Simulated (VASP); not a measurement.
# FePt (P4/mmm) in VASP: notebook

Runs on FePt. Level: PBE. Tasks: relaxation of shape and atoms at fixed volume.

All numbers are computed with VASP 6.6.1; they aren't measurements. Logs are shortened: lines on timing, memory, paths and dates and some standing lists are left out, and cuts for length are marked.

**1. The cell of the first run**

Symmetry: P4/mmm, No. 123, tetragonal system. The conventional cell has a = 2.677 Å, b = 2.677 Å, c = 3.707 Å, α = 90.00°, β = 90.00°, γ = 90.00°. Fe (site symmetry 4/mmm) has 8 Pt at 2.65 Å and 4 Fe at 2.68 Å within 3.5 Å. Pt (site symmetry 4/mmm) has 8 Fe at 2.65 Å and 4 Pt at 2.68 Å within 3.5 Å.

**2. Relaxation of shape and atoms at fixed volume, PBE (13.28 Å³/atom)**

Contents of INCAR:

```
SYSTEM = FePt
ALGO = Fast
EDIFF = 1E-7
EDIFFG = -0.01
ENCUT = 600
GGA = PE
IBRION = 2
ISIF = 4
ISMEAR = 0
LASPH = .True.
LCHARG = .False.
LREAL = .False.
LWAVE = .False.
NELM = 60
NSW = 60
PREC = Accurate
SIGMA = 0.05
```

Contents of KPOINTS:

```
k-points
0
Gamma
  16 16 12
  0 0 0
```

Contents of POSCAR:

```
FePt
1.0
    2.6769657051      0.0000000000      0.0000000000
    0.0000000000      2.6769657051      0.0000000000
    0.0000000000      0.0000000000      3.7070400652
Fe Pt
1 1
Direct
    0.0000000000      0.0000000000      0.0000000000
    0.5000000000      0.5000000000      0.5000000000
```

Potentials or basis: VASP PAW PBE potentials, release 64 (Fe, Pt).

Launch:

```sh
cat potpaw_PBE.64/Fe/POTCAR potpaw_PBE.64/Pt/POTCAR > POTCAR
mpirun -np 1 vasp_std > vasp.out
```

OUTCAR:

```text
SYSTEM = FePt
   EDIFF = 1E-7
   EDIFFG = -0.01
   ENCUT = 600
   GGA = PE
   IBRION = 2
   ISIF = 4
   ISMEAR = 0
   LASPH = .True.
   LREAL = .False.
   NELM = 60
   NSW = 60
   PREC = Accurate

 ion  position               nearest neighbor table
   1  0.000  0.000  0.000-   2 2.65   2 2.65   2 2.65   2 2.65   2 2.65   2 2.65   2 2.65   2 2.65

   2  0.500  0.500  0.500-   1 2.65   1 2.65   1 2.65   1 2.65   1 2.65   1 2.65   1 2.65   1 2.65

  LATTYP: Found a simple tetragonal cell.
 ALAT       =     2.6769657051
 C/A-ratio  =     1.3847917656

  Lattice vectors:

 A1 = (   2.6769657051,   0.0000000000,   0.0000000000)
 A2 = (   0.0000000000,   2.6769657051,   0.0000000000)
 A3 = (   0.0000000000,   0.0000000000,   3.7070400652)

Analysis of symmetry for initial positions (statically):
=====================================================================
 Subroutine PRICEL returns:
 Original cell was already a primitive cell.

 Routine SETGRP: Setting up the symmetry group for a
 simple tetragonal supercell.

 Subroutine GETGRP returns: Found 16 space group operations
 (whereof 16 operations were pure point group operations)
 out of a pool of 16 trial point group operations.

The static configuration has the point symmetry D_4h.

Analysis of symmetry for dynamics (positions and initial velocities):
=====================================================================
 Subroutine PRICEL returns:
 Original cell was already a primitive cell.

 Routine SETGRP: Setting up the symmetry group for a
 simple tetragonal supercell.

 Subroutine GETGRP returns: Found 16 space group operations
 (whereof 16 operations were pure point group operations)
 out of a pool of 16 trial point group operations.

The dynamic configuration has the point symmetry D_4h.

 Subroutine INISYM returns: Found 16 space group operations
 (whereof 16 operations are pure point group operations),
 and found     1 'primitive' translations

----------------------------------------------------------------------------------------

                                     Primitive cell

  volume of cell :      26.5652

  direct lattice vectors                    reciprocal lattice vectors
     2.676965705  0.000000000  0.000000000     0.373557270  0.000000000  0.000000000
     0.000000000  2.676965705  0.000000000     0.000000000  0.373557270  0.000000000
     0.000000000  0.000000000  3.707040065     0.000000000  0.000000000  0.269756998

  length of vectors
     2.676965705  2.676965705  3.707040065     0.373557270  0.373557270  0.269756998

  position of ions in fractional coordinates (direct lattice)
     0.000000000  0.000000000  0.000000000
     0.500000000  0.500000000  0.500000000

  ion indices of the primitive-cell ions
   primitive index   ion index
                 1           1
                 2           2

----------------------------------------------------------------------------------------

 KPOINTS: k-points

Automatic generation of k-mesh.
 Grid dimensions read from file:
 generate k-points for:   16   16   12

 Generating k-lattice:

  Cartesian coordinates                     Fractional coordinates (reciprocal lattice)
     0.023347329  0.000000000  0.000000000     0.062500000  0.000000000  0.000000000
     0.000000000  0.023347329  0.000000000     0.000000000  0.062500000  0.000000000
     0.000000000  0.000000000  0.022479750     0.000000000  0.000000000  0.083333333

  Length of vectors
     0.023347329  0.023347329  0.022479750

  Shift w.r.t. Gamma in fractional coordinates (k-lattice)
     0.000000000  0.000000000  0.000000000

 Subroutine IBZKPT returns following result:
 ===========================================

 Found    315 irreducible k-points:

 Following reciprocal coordinates:
            Coordinates               Weight
  0.000000  0.000000  0.000000      1.000000
  0.062500  0.000000  0.000000      4.000000
  0.125000  0.000000  0.000000      4.000000
  0.187500  0.000000  0.000000      4.000000
  0.250000  0.000000  0.000000      4.000000
  0.312500  0.000000  0.000000      4.000000
[... 16 lines left out ...]
  0.437500  0.125000  0.000000      8.000000
  0.500000  0.125000  0.000000      4.000000
 [... further k-points ...]
   k-points           NKPTS =    315   k-points in BZ     NKDIM =    315   number of bands    NBANDS=     13
   number of dos      NEDOS =    301   number of ions     NIONS =      2
   total plane-waves  NPLWV =  17280
   dimension x,y,z NGX =    24 NGY =   24 NGZ =   30
   dimension x,y,z NGXF=    48 NGYF=   48 NGZF=   60
   ions per type =               1   1
   NGX,Y,Z   is equivalent  to a cutoff of  14.90, 14.90, 13.45 a.u.
   NGXF,Y,Z  is equivalent  to a cutoff of  29.81, 29.81, 26.91 a.u.
 SYSTEM =  FePt
   PREC   = accura    normal or accurate (medium, high low for compatibility)
   ISTART =      0    job   : 0-new  1-cont  2-samecut
   ICHARG =      2    charge: 1-file 2-atom 10-const
   ISPIN  =      1    spin polarized calculation?
   LNONCOLLINEAR =      F non collinear calculations
   LSORBIT =      F    spin-orbit coupling
   LASPH  =      T    aspherical Exc in radial PAW
   ENCUT  =  600.0 eV  44.10 Ry    6.64 a.u.   5.35  5.35  7.40*2*pi/ulx,y,z
   NELM   =     60;   NELMIN=  2; NELMDL= -5     # of ELM steps
   EDIFF  = 0.1E-06   stopping-criterion for ELM
   LREAL  =      F    real-space projection
   EDIFFG = -.1E-01   stopping-criterion for IOM
   NSW    =     60    number of steps for IOM
   IBRION =      2    ionic relax: 0-MD 1-quasi-New 2-CG
   NFREE  =      1    steps in history (QN), initial steepest desc. (CG)
   ISIF   =      4    stress and relaxation
   ISYM   =      2    0-nonsym 1-usesym 2-fastsym
   POTIM  = 0.5000    time-step for ionic-motion
   TEBEG  =    0.0;   TEEND  =   0.0 temperature during run
   PSTRESS=    0.0 pullay stress
   NELECT =      18.0000    total number of electrons
   NUPDOWN=      -1.0000    fix difference up-down
   EMIN   =  10.00;   EMAX   =-10.00  energy-range for DOS
   EFERMI =   0.00;   METHOD = LEGACY
   ISMEAR =     0;   SIGMA  =   0.05  broadening in eV -4-tet -1-fermi 0-gaus
   EFERMI_NEDOS =   21; number of points for ismear=-14 and -15
   IALGO  =     68    algorithm
   IMIX   =      4    mixing-type and parameters
     AMIX     =   0.40;   BMIX     =  1.00
     AMIX_MAG =   1.60;   BMIX_MAG =  1.00
  volume/ion in A,a.u.               =      13.28        89.64
  Fermi-wavevector in a.u.,A,eV,Ry     =   1.437898  2.717233 28.130729  2.067550
  Thomas-Fermi vector in A             =   2.556925
   LORBIT       =      0    0 simple, 1 ext, 2 COOP (PROOUT), +10 PAW based schemes
   GGA     = PE    functional components
   LHFCALC =     F    Hartree Fock is set to
   AEXX    =    0.0000 exact exchange contribution
   IVDW    =     0    specifies the selected vdW correction
   LEPSILON=     F    determine dielectric tensor
   LRPA    =     F    only Hartree local field effects (RPA)
 conjugate gradient relaxation of ions
 non-spin polarized calculation
 RMM-DIIS sequential band-by-band and
 Gauss-broadening in eV      SIGMA  =   0.05
  energy-cutoff  :      600.00
  volume of cell :       26.57
 maximum number of plane-waves:       906
 NGX is ok and might be reduce to    24
   NGX = 11   NGY = 11   NGZ = 15

--------------------------------------- Ionic step        1  -------------------------------------------

 number of electron      18.0000006 magnetization

 Free energy of the ion-electron system (eV)
  ---------------------------------------------------
  ext. energy  EPLUGINS =         0.00000000
  ---------------------------------------------------
  free energy    TOTEN  =       -14.12282224 eV

  energy without entropy =      -14.11775499  energy(sigma->0) =      -14.12028861

------------------------ aborting loop because EDIFF is reached ----------------------------------------

  FORCE on cell =-STRESS in cart. coord.  units (eV):
  Direction    XX          YY          ZZ          XY          YZ          ZX
  --------------------------------------------------------------------------------------
  -------------------------------------------------------------------------------------
  Total       -0.8994001     -0.8994001     -0.8549844      0.0000000      0.0000000      0.0000000
  in kB      -54.2438648    -54.2438648    -51.5651028      0.0000000      0.0000000      0.0000000
  external PRESSURE =     -53.3509441 kB  Pullay stress =       0.0000000 kB

 VOLUME and BASIS-vectors are now :
 -----------------------------------------------------------------------------
  energy-cutoff  :      600.00
  volume of cell :       26.57
      direct lattice vectors                 reciprocal lattice vectors
     2.676965705  0.000000000  0.000000000     0.373557270  0.000000000  0.000000000
     0.000000000  2.676965705  0.000000000     0.000000000  0.373557270  0.000000000
     0.000000000  0.000000000  3.707040065     0.000000000  0.000000000  0.269756998

 POSITION                                       TOTAL-FORCE (eV/Angst)
 -----------------------------------------------------------------------------------
      0.00000      0.00000      0.00000         0.000000      0.000000      0.000000
      1.33848      1.33848      1.85352         0.000000      0.000000      0.000000
 -----------------------------------------------------------------------------------
    total drift:                                0.000000      0.000000     -0.000000

  FREE ENERGIE OF THE ION-ELECTRON SYSTEM (eV)
  ---------------------------------------------------
  free  energy   TOTEN  =       -14.1228222355 eV

  energy  without entropy=      -14.1177549870  energy(sigma->0) =      -14.12028861

--------------------------------------- Ionic step        2  -------------------------------------------

 number of electron      18.0000006 magnetization

 Free energy of the ion-electron system (eV)
  ---------------------------------------------------
  ext. energy  EPLUGINS =         0.00000000
  ---------------------------------------------------
  free energy    TOTEN  =       -14.12283986 eV

  energy without entropy =      -14.11777657  energy(sigma->0) =      -14.12030822

 E-fermi :   9.1072     XC(G=0): -13.3223

 val. band max:        9.1066480963   @ k =   0.4375   0.3750   0.5000
 cond. band min:       9.1073604617   @ k =   0.5000   0.1875   0.0833
 fundamental gap:      0.0007123654
 Fermi energy:         9.1072062127

 k-point     1 :       0.0000    0.0000    0.0000
  band No.  band energies     occupation
      1      -0.6653      2.00000
      2       2.5892      2.00000
      3       2.7269      2.00000
      4       6.1312      2.00000
      5       6.1312      2.00000
      6       7.3242      2.00000
      7       7.8383      2.00000
      8       8.5632      2.00000
      9       9.5136      0.00000
     10       9.8294      0.00000
     11       9.8294      0.00000
     12      11.4158      0.00000
     13      19.5070      0.00000

 k-point     2 :       0.0625    0.0000    0.0000
  band No.  band energies     occupation
      1      -0.5564      2.00000
      2       2.6537      2.00000
      3       2.7970      2.00000
      4       6.0403      2.00000
      5       6.1617      2.00000
      6       7.3530      2.00000
      7       7.7717      2.00000
      8       8.5624      2.00000
      9       9.3942      0.00000
     10       9.4477      0.00000
     11       9.8011      0.00000
     12      11.9917      0.00000
     13      19.4256      0.00000
[... 321 lines left out ...]
 k-point    23 :       0.4375    0.1250    0.0000
  band No.  band energies     occupation
      1       3.0057      2.00000
      2       3.9348      2.00000
      3       4.3110      2.00000
      4       4.4939      2.00000
      5       5.7980      2.00000
      6       6.5530      2.00000
      7       7.9043      2.00000
      8       8.2293      2.00000
      9       8.4886      2.00000
     10       8.9997      1.99763
     11      10.1830      0.00000
     12      12.2781      0.00000
     13      19.9857      0.00000

 k-point    24 :       0.5000    0.1250    0.0000
  band No.  band energies     occupation
      1       3.2131      2.00000
      2       3.8625      2.00000
      3       4.3791      2.00000
      4       4.4056      2.00000
      5       5.7827      2.00000
      6       6.5810      2.00000
      7       7.9563      2.00000
      8       8.3386      2.00000
      9       8.4810      2.00000
     10       8.8753      2.00000
     11      10.8816      0.00000
     12      11.3725      0.00000
     13      20.3720      0.00000

 [... further k-points ...]
[... 5 lines left out ...]
  --------------------------------------------------------------------------------------
  -------------------------------------------------------------------------------------
  Total       -0.8747329     -0.8747329     -0.8702174      0.0000000      0.0000000     -0.0000000
  in kB      -52.7561557    -52.7561557    -52.4838217      0.0000000      0.0000000     -0.0000000
  external PRESSURE =     -52.6653777 kB  Pullay stress =       0.0000000 kB

 VOLUME and BASIS-vectors are now :
 -----------------------------------------------------------------------------
  energy-cutoff  :      600.00
  volume of cell :       26.57
      direct lattice vectors                 reciprocal lattice vectors
     2.676010043  0.000000000  0.000000000     0.373690675  0.000000000  0.000000000
     0.000000000  2.676010043  0.000000000     0.000000000  0.373690675  0.000000000
    -0.000000000  0.000000000  3.709688268    -0.000000000  0.000000000  0.269564429

 POSITION                                       TOTAL-FORCE (eV/Angst)
 -----------------------------------------------------------------------------------
      0.00000      0.00000      0.00000        -0.000000      0.000000      0.000000
      1.33801      1.33801      1.85484         0.000000      0.000000      0.000000
 -----------------------------------------------------------------------------------
    total drift:                                0.000000      0.000000     -0.000000

  FREE ENERGIE OF THE ION-ELECTRON SYSTEM (eV)
  ---------------------------------------------------
  free  energy   TOTEN  =       -14.1228398619 eV

  energy  without entropy=      -14.1177765746  energy(sigma->0) =      -14.12030822

 reached required accuracy - stopping structural energy minimisation
```

Run time: 66 s. Hardware: 1 thread of Intel Xeon 6975P-C (Granite Rapids), shared host; peak memory 0.28 GiB.

What came out:

```
Free energy               : -14.1228 eV
Energy gained by relaxing : 0.0 meV/atom
Ionic steps               : 2
Pressure after relaxing   : -5.3 GPa
Band gap on the k mesh    : zero (bands 9 and 10 overlap by 1.46 eV)
```

Final structure:
```xyz
2
Lattice="2.6760 0.0000 0.0000 0.0000 2.6760 0.0000 0.0000 0.0000 3.7097" Properties=species:S:1:pos:R:3 pbc="T T T"
Fe    0.0000    0.0000    0.0000
Pt    1.3380    1.3380    1.8548
```

Caveat: spin-orbit coupling is left out, which moves the levels of the heavy elements; the run has no spin polarisation. Spin polarisation is off, so any magnetic state and its effect on volume and gap are missing.

**3. Relaxation of shape and atoms at fixed volume, PBE (13.54 Å³/atom)**

This run uses another cell than the first one, of 13.54 Å³/atom.

Edit INCAR of step 2 so:

```diff
@@ -2,3 +2,3 @@
 ALGO = Fast
-EDIFF = 1E-7
+EDIFF = 1E-6
 EDIFFG = -0.01
@@ -13,3 +13,3 @@
 LWAVE = .False.
-NELM = 60
+NELM = 100
 NSW = 60
```

KPOINTS is that of step 2.

Contents of POSCAR:

```
FePt
1.0
    2.6930296141      0.0000000000      0.0000000000
    0.0000000000      2.6930296141      0.0000000000
    0.0000000000      0.0000000000      3.7347695033
Fe Pt
1 1
Direct
    0.0000000000      0.0000000000      0.0000000000
    0.5000000000      0.5000000000      0.5000000000
```

Potentials or basis: VASP PAW PBE potentials, release 64 (Fe, Pt).

Launch:

```sh
cat potpaw_PBE.64/Fe/POTCAR potpaw_PBE.64/Pt/POTCAR > POTCAR
mpirun -np 1 vasp_std > vasp.out
```

It took 58 s on 1 thread of Intel Xeon 6975P-C (Granite Rapids), shared host; peak memory 0.29 GiB.

It converged, with:

| Property | Result |
| --- | --- |
| Free energy | -14.0985 eV |
| Energy gained by relaxing | 0.0 meV/atom |
| Ionic steps | 2 |
| Pressure after relaxing | -9.7 GPa |
| Band gap on the k mesh | zero (bands 9 and 10 overlap by 1.40 eV) |

Final structure:
```cif
data_structure
_symmetry_space_group_name_H-M 'P 1'
_symmetry_Int_Tables_number 1
_cell_length_a 2.6923
_cell_length_b 2.6923
_cell_length_c 3.7367
_cell_angle_alpha 90.000
_cell_angle_beta 90.000
_cell_angle_gamma 90.000
_cell_volume 27.09
loop_
_atom_site_label
_atom_site_type_symbol
_atom_site_fract_x
_atom_site_fract_y
_atom_site_fract_z
_atom_site_occupancy
Fe1 Fe 0.00000 0.00000 0.00000 1
Pt1 Pt 0.50000 0.50000 0.50000 1
```

Levels at points of the mesh, in eV from the Fermi level:
```csv
k point,band 7,band 8,band 9,band 10,band 11,band 12
"(0.00, 0.00, 0.00)",-1.24,-0.53,0.39,0.70,0.70,2.29
"(0.50, 0.00, 0.00)",-1.86,-1.78,-0.74,-0.36,1.66,2.15
"(0.50, 0.50, 0.00)",0.53,0.66,0.74,0.74,1.93,1.93
"(0.00, 0.00, 0.50)",-2.27,-0.99,-0.96,-0.58,-0.58,0.07
"(0.50, 0.00, 0.50)",-0.42,-0.33,0.23,0.44,0.46,0.46
"(0.50, 0.50, 0.50)",-1.92,-0.44,0.54,0.66,7.31,7.31
```

Caveat: spin-orbit coupling is left out, which moves the levels of the heavy elements; the run has no spin polarisation. Spin polarisation is off, so any magnetic state and its effect on volume and gap are missing.
